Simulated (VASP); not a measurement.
# Ge7P (Pm-3m) in VASP: single point with PBE

Aim: the single point of Ge7P with PBE.

All numbers are computed with VASP 6.6.1; they aren't measurements. Logs are shortened: lines on timing, memory, paths and dates and some standing lists are left out, and cuts for length are marked.

## Step 1: The cell of the first run

Symmetry: Pm-3m, No. 221, cubic system. The conventional cell has a = 7.223 Å, b = 7.223 Å, c = 7.223 Å, α = 90.00°, β = 90.00°, γ = 90.00°. Within 3.1 Å of Ge (site symmetry 4mm) lie 2 Ge at 2.34 to 2.44 Å. Ge (site symmetry m-3m) has 6 Ge at 2.44 Å within 3.2 Å.

The cell was generated, and may not be a known phase.

## Step 2: Single point, PBE

Contents of INCAR:

```
SYSTEM = Ge7P
PREC = Accurate
ENCUT = 500
EDIFF = 1E-6
ISMEAR = 0
SIGMA = 0.2
LREAL = .FALSE.
LASPH = .TRUE.
NELM = 120
ALGO = Normal
ISIF = 2
LWAVE = .FALSE.
LCHARG = .FALSE.
GGA = PE
NBANDS = 62
GGA_COMPAT = .FALSE.
```

Contents of KPOINTS:

```
Automatic mesh
0
G
  3 3 3
  0 0 0
```

Contents of POSCAR:

```
Ge7P
1.0
    7.2234289791      0.0000000000      0.0000000000
    0.0000000000      7.2234289791      0.0000000000
    0.0000000000      0.0000000000      7.2234289791
Ge P
7 1
Direct
    0.1621776541      0.5000000000      0.5000000000
    0.8378223459      0.5000000000      0.5000000000
    0.5000000000      0.1621776541      0.5000000000
    0.5000000000      0.8378223459      0.5000000000
    0.5000000000      0.5000000000      0.1621776541
    0.5000000000      0.5000000000      0.8378223459
    0.5000000000      0.5000000000      0.5000000000
    0.0000000000      0.0000000000      0.0000000000
```

Potentials or basis: VASP PAW PBE potentials, release 64 (Ge_d, P).

The run is started by

```sh
$ cat potpaw_PBE.64/Ge_d/POTCAR potpaw_PBE.64/P/POTCAR > POTCAR
$ mpirun -np 1 vasp_std > vasp.out
```

OUTCAR:

```text
SYSTEM = Ge7P
   PREC = Accurate
   ENCUT = 500
   EDIFF = 1E-6
   ISMEAR = 0
   LREAL = .FALSE.
   LASPH = .TRUE.
   NELM = 120
   ISIF = 2
   GGA = PE

 ion  position               nearest neighbor table
   1  0.162  0.500  0.500-   2 2.34   7 2.44
   2  0.838  0.500  0.500-   1 2.34   7 2.44
   3  0.500  0.162  0.500-   4 2.34   7 2.44
   4  0.500  0.838  0.500-   3 2.34   7 2.44
   5  0.500  0.500  0.162-   6 2.34   7 2.44
   6  0.500  0.500  0.838-   5 2.34   7 2.44
   7  0.500  0.500  0.500-   1 2.44   2 2.44   3 2.44   4 2.44   5 2.44   6 2.44
   8  0.000  0.000  0.000-

  LATTYP: Found a simple cubic cell.
 ALAT       =     7.2234289791

  Lattice vectors:

 A1 = (   7.2234289791,   0.0000000000,   0.0000000000)
 A2 = (   0.0000000000,   7.2234289791,   0.0000000000)
 A3 = (   0.0000000000,   0.0000000000,   7.2234289791)

Analysis of symmetry for initial positions (statically):
=====================================================================
 Subroutine PRICEL returns:
 Original cell was already a primitive cell.

 Routine SETGRP: Setting up the symmetry group for a
 simple cubic supercell.

 Subroutine GETGRP returns: Found 48 space group operations
 (whereof 48 operations were pure point group operations)
 out of a pool of 48 trial point group operations.

The static configuration has the point symmetry O_h .

Analysis of symmetry for dynamics (positions and initial velocities):
=====================================================================
 Subroutine PRICEL returns:
 Original cell was already a primitive cell.

 Routine SETGRP: Setting up the symmetry group for a
 simple cubic supercell.

 Subroutine GETGRP returns: Found 48 space group operations
 (whereof 48 operations were pure point group operations)
 out of a pool of 48 trial point group operations.

The dynamic configuration has the point symmetry O_h .

 Subroutine INISYM returns: Found 48 space group operations
 (whereof 48 operations are pure point group operations),
 and found     1 'primitive' translations

----------------------------------------------------------------------------------------

                                     Primitive cell

  volume of cell :     376.9035

  direct lattice vectors                    reciprocal lattice vectors
     7.223428979  0.000000000  0.000000000     0.138438407  0.000000000  0.000000000
     0.000000000  7.223428979  0.000000000     0.000000000  0.138438407  0.000000000
     0.000000000  0.000000000  7.223428979     0.000000000  0.000000000  0.138438407

  length of vectors
     7.223428979  7.223428979  7.223428979     0.138438407  0.138438407  0.138438407

  position of ions in fractional coordinates (direct lattice)
     0.162177654  0.500000000  0.500000000
     0.837822346  0.500000000  0.500000000
     0.500000000  0.162177654  0.500000000
     0.500000000  0.837822346  0.500000000
     0.500000000  0.500000000  0.162177654
     0.500000000  0.500000000  0.837822346
     0.500000000  0.500000000  0.500000000
     0.000000000  0.000000000  0.000000000

  ion indices of the primitive-cell ions
   primitive index   ion index
                 1           1
                 2           2
                 3           3
                 4           4
                 5           5
                 6           6
                 7           7
                 8           8

----------------------------------------------------------------------------------------

 KPOINTS: Automatic mesh

Automatic generation of k-mesh.
 Grid dimensions read from file:
 generate k-points for:    3    3    3

 Generating k-lattice:

  Cartesian coordinates                     Fractional coordinates (reciprocal lattice)
     0.046146136  0.000000000  0.000000000     0.333333333  0.000000000  0.000000000
     0.000000000  0.046146136  0.000000000     0.000000000  0.333333333  0.000000000
     0.000000000  0.000000000  0.046146136     0.000000000  0.000000000  0.333333333

  Length of vectors
     0.046146136  0.046146136  0.046146136

  Shift w.r.t. Gamma in fractional coordinates (k-lattice)
     0.000000000  0.000000000  0.000000000

 Subroutine IBZKPT returns following result:
 ===========================================

 Found      4 irreducible k-points:

 Following reciprocal coordinates:
            Coordinates               Weight
  0.000000  0.000000  0.000000      1.000000
  0.333333  0.000000  0.000000      6.000000
  0.333333  0.333333  0.000000     12.000000
  0.333333  0.333333  0.333333      8.000000
   k-points           NKPTS =      4   k-points in BZ     NKDIM =      4   number of bands    NBANDS=     62
   number of dos      NEDOS =    301   number of ions     NIONS =      8
   total plane-waves  NPLWV = 157464
   dimension x,y,z NGX =    54 NGY =   54 NGZ =   54
   dimension x,y,z NGXF=   108 NGYF=  108 NGZF=  108
   ions per type =               7   1
   NGX,Y,Z   is equivalent  to a cutoff of  12.43, 12.43, 12.43 a.u.
   NGXF,Y,Z  is equivalent  to a cutoff of  24.86, 24.86, 24.86 a.u.
 SYSTEM =  Ge7P
   PREC   = accura    normal or accurate (medium, high low for compatibility)
   ISTART =      0    job   : 0-new  1-cont  2-samecut
   ICHARG =      2    charge: 1-file 2-atom 10-const
   ISPIN  =      1    spin polarized calculation?
   LNONCOLLINEAR =      F non collinear calculations
   LSORBIT =      F    spin-orbit coupling
   LASPH  =      T    aspherical Exc in radial PAW
   ENCUT  =  500.0 eV  36.75 Ry    6.06 a.u.  13.17 13.17 13.17*2*pi/ulx,y,z
   NELM   =    120;   NELMIN=  2; NELMDL= -5     # of ELM steps
   EDIFF  = 0.1E-05   stopping-criterion for ELM
   LREAL  =      F    real-space projection
   EDIFFG = 0.1E-04   stopping-criterion for IOM
   NSW    =      0    number of steps for IOM
   IBRION =     -1    ionic relax: 0-MD 1-quasi-New 2-CG
   NFREE  =      0    steps in history (QN), initial steepest desc. (CG)
   ISIF   =      2    stress and relaxation
   ISYM   =      2    0-nonsym 1-usesym 2-fastsym
   POTIM  = 0.5000    time-step for ionic-motion
   TEBEG  =    0.0;   TEEND  =   0.0 temperature during run
   PSTRESS=    0.0 pullay stress
   NELECT =     103.0000    total number of electrons
   NUPDOWN=      -1.0000    fix difference up-down
   EMIN   =  10.00;   EMAX   =-10.00  energy-range for DOS
   EFERMI =   0.00;   METHOD = LEGACY
   ISMEAR =     0;   SIGMA  =   0.20  broadening in eV -4-tet -1-fermi 0-gaus
   EFERMI_NEDOS =   21; number of points for ismear=-14 and -15
   IALGO  =     38    algorithm
   IMIX   =      4    mixing-type and parameters
     AMIX     =   0.40;   BMIX     =  1.00
     AMIX_MAG =   1.60;   BMIX_MAG =  1.00
  volume/ion in A,a.u.               =      47.11       317.93
  Fermi-wavevector in a.u.,A,eV,Ry     =   1.062373  2.007595 15.356040  1.128637
  Thomas-Fermi vector in A             =   2.197822
   LORBIT       =      0    0 simple, 1 ext, 2 COOP (PROOUT), +10 PAW based schemes
   GGA     = PE    functional components
   LHFCALC =     F    Hartree Fock is set to
   AEXX    =    0.0000 exact exchange contribution
   IVDW    =     0    specifies the selected vdW correction
   LEPSILON=     F    determine dielectric tensor
   LRPA    =     F    only Hartree local field effects (RPA)
 non-spin polarized calculation
 Gauss-broadening in eV      SIGMA  =   0.20
  energy-cutoff  :      500.00
  volume of cell :      376.90
 maximum number of plane-waves:      9627
 NGX is ok and might be reduce to    54

 number of electron     102.9999932 magnetization

 Free energy of the ion-electron system (eV)
  ---------------------------------------------------
  ext. energy  EPLUGINS =         0.00000000
  ---------------------------------------------------
  free energy    TOTEN  =       -23.36465701 eV

  energy without entropy =      -23.00658999  energy(sigma->0) =      -23.18562350

 E-fermi :  -0.3419     XC(G=0):  -6.5307

 val. band max:       -0.3517327466   @ k =   0.3333   0.3333   0.3333
 cond. band min:      -0.3187114377   @ k =   0.3333   0.0000   0.0000
 fundamental gap:      0.0330213089
 Fermi energy:        -0.3418952925

 k-point     1 :       0.0000    0.0000    0.0000
  band No.  band energies     occupation
      1     -25.8139      2.00000
      2     -25.8139      2.00000
      3     -25.6929      2.00000
      4     -25.6929      2.00000
      5     -25.6929      2.00000
      6     -25.3113      2.00000
[... 54 lines left out ...]
     61       1.7150      0.00000
     62       3.8843      0.00000

 k-point     2 :       0.3333    0.0000    0.0000
  band No.  band energies     occupation
      1     -25.8139      2.00000
      2     -25.8004      2.00000
      3     -25.6939      2.00000
      4     -25.6939      2.00000
      5     -25.6929      2.00000
      6     -25.3034      2.00000
[... 54 lines left out ...]
     61       3.1268      0.00000
     62       3.1268      0.00000

 k-point     3 :       0.3333    0.3333    0.0000
  band No.  band energies     occupation
      1     -25.8073      2.00000
      2     -25.7931      2.00000
      3     -25.6949      2.00000
      4     -25.6939      2.00000
      5     -25.6939      2.00000
      6     -25.2997      2.00000
[... 54 lines left out ...]
     61       3.1237      0.00000
     62       3.1395      0.00000

 k-point     4 :       0.3333    0.3333    0.3333
  band No.  band energies     occupation
      1     -25.7931      2.00000
      2     -25.7931      2.00000
      3     -25.6949      2.00000
      4     -25.6949      2.00000
      5     -25.6949      2.00000
      6     -25.2979      2.00000
[... 54 lines left out ...]
     61       2.6377      0.00000
     62       4.2148      0.00000

------------------------ aborting loop because EDIFF is reached ----------------------------------------

  FORCE on cell =-STRESS in cart. coord.  units (eV):
  Direction    XX          YY          ZZ          XY          YZ          ZX
  --------------------------------------------------------------------------------------
  -------------------------------------------------------------------------------------
  Total        1.2125841      1.2125841      1.2125841      0.0000000      0.0000000     -0.0000000
  in kB        5.1545674      5.1545674      5.1545674      0.0000000      0.0000000     -0.0000000
  external PRESSURE =       5.1545674 kB  Pullay stress =       0.0000000 kB

 VOLUME and BASIS-vectors are now :
 -----------------------------------------------------------------------------
  energy-cutoff  :      500.00
  volume of cell :      376.90
      direct lattice vectors                 reciprocal lattice vectors
     7.223428979  0.000000000  0.000000000     0.138438407  0.000000000  0.000000000
     0.000000000  7.223428979  0.000000000     0.000000000  0.138438407  0.000000000
     0.000000000  0.000000000  7.223428979     0.000000000  0.000000000  0.138438407

 POSITION                                       TOTAL-FORCE (eV/Angst)
 -----------------------------------------------------------------------------------
      1.17148      3.61171      3.61171        -0.029968      0.000000      0.000000
      6.05195      3.61171      3.61171         0.029968     -0.000000      0.000000
      3.61171      1.17148      3.61171         0.000000     -0.029968      0.000000
      3.61171      6.05195      3.61171        -0.000000      0.029968      0.000000
      3.61171      3.61171      1.17148         0.000000      0.000000     -0.029968
      3.61171      3.61171      6.05195        -0.000000     -0.000000      0.029968
      3.61171      3.61171      3.61171         0.000000      0.000000      0.000000
      0.00000      0.00000      0.00000         0.000000      0.000000      0.000000
 -----------------------------------------------------------------------------------
    total drift:                                0.000000      0.000000      0.000000

  FREE ENERGIE OF THE ION-ELECTRON SYSTEM (eV)
  ---------------------------------------------------
  free  energy   TOTEN  =       -23.3646570117 eV

  energy  without entropy=      -23.0065899943  energy(sigma->0) =      -23.18562350
```

Run time: 2.6 min. Hardware: 1 thread of Intel Xeon 8481C, shared host; peak memory 0.4 GiB.

Results:

* Free energy: -23.3647 eV
* Pressure: 0.5 GPa
* Largest force: 0.030 eV/Å
* Band gap on the k mesh: zero (an odd number of electrons rules out a gap without spin polarisation)

Forces on the atoms (eV/Å):
```
Ge  -0.030  0.000  0.000
Ge   0.030  0.000  0.000
Ge   0.000 -0.030  0.000
Ge   0.000  0.030  0.000
Ge   0.000  0.000 -0.030
Ge   0.000  0.000  0.030
Ge   0.000  0.000  0.000
P    0.000  0.000  0.000
```

Levels at points of the mesh, in eV from the Fermi level:
| k point | band 48 | band 49 | band 50 | band 51 | band 52 | band 53 | band 54 | band 55 | band 56 | band 57 |
| --- | --- | --- | --- | --- | --- | --- | --- | --- | --- | --- |
| (0.00, 0.00, 0.00) | -0.22 | -0.22 | -0.19 | -0.19 | -0.19 | -0.14 | -0.14 | 0.06 | 0.06 | 0.06 |

Caveat: an odd number of electrons without spin polarisation forces a metal; a magnetic or distorted state may lie lower.

The gap in the log of VASP goes by the Fermi energy; the results here count the filled bands.